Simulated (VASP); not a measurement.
Input of a VASP 6.6.1 run:

INCAR

```
SYSTEM = CuNi2
  ALGO = Fast
  EDIFF = 1E-6
  ENCUT = 520
  GGA = PE
  ISIF = 2
  ISMEAR = 0
  ISPIN = 2
  LASPH = .True.
  LCHARG = .False.
  LMAXMIX = 4
  LORBIT = 11
  LREAL = .False.
  LWAVE = .False.
  MAGMOM = 0 0 2 2 2 2
  NBANDS = 44
  NELM = 150
  PREC = Accurate
  SIGMA = 0.1
```

KPOINTS

```
k-points
0
Gamma
  6 6 4
  0 0 0
```

The input POSCAR:

```
CuNi2
1.0
    4.2914204200      0.0000000000      0.0000000000
   -2.1457102100      3.7164791000      0.0000000000
    0.0000000000      0.0000000000      4.1221034400
Cu Ni
2 4
Direct
    0.3333333300      0.6666666700      0.5000000000
    0.6666666700      0.3333333300      0.5000000000
    0.0000000000      0.6666666700      0.0000000000
    0.6666666700      0.0000000000      0.0000000000
    0.3333333300      0.3333333300      0.0000000000
    0.0000000000      0.0000000000      0.5000000000
```

Potentials or basis: VASP PAW PBE potentials, release 64 (Cu, Ni).

Run with:

```sh
$ cat potpaw_PBE.64/Cu/POTCAR potpaw_PBE.64/Ni/POTCAR > POTCAR
$ mpirun -np 1 vasp_std > vasp.out
```

Task: Estimate the largest force.

Result: 0.251 eV/Å.

Task: Estimate the site moments.

Result: Cu +0.01; Ni +0.42, +0.35 (each value once) μB.

Task: Estimate the net moment.

Result: 1.59 μB per cell.

Stress tensor (GPa, compression positive):
```
5.06 0.00 0.00
0.00 5.06 0.00
0.00 0.00 3.62
```

Caveat: the k points lie up to 0.38 Å⁻¹ apart.

Run time: the PBE single point behind this (6 atoms in its input) took 2.6 min of wall time on one MPI rank of Intel Xeon Platinum 8259CL (Skylake/Cascade Lake). The host was shared with other jobs.
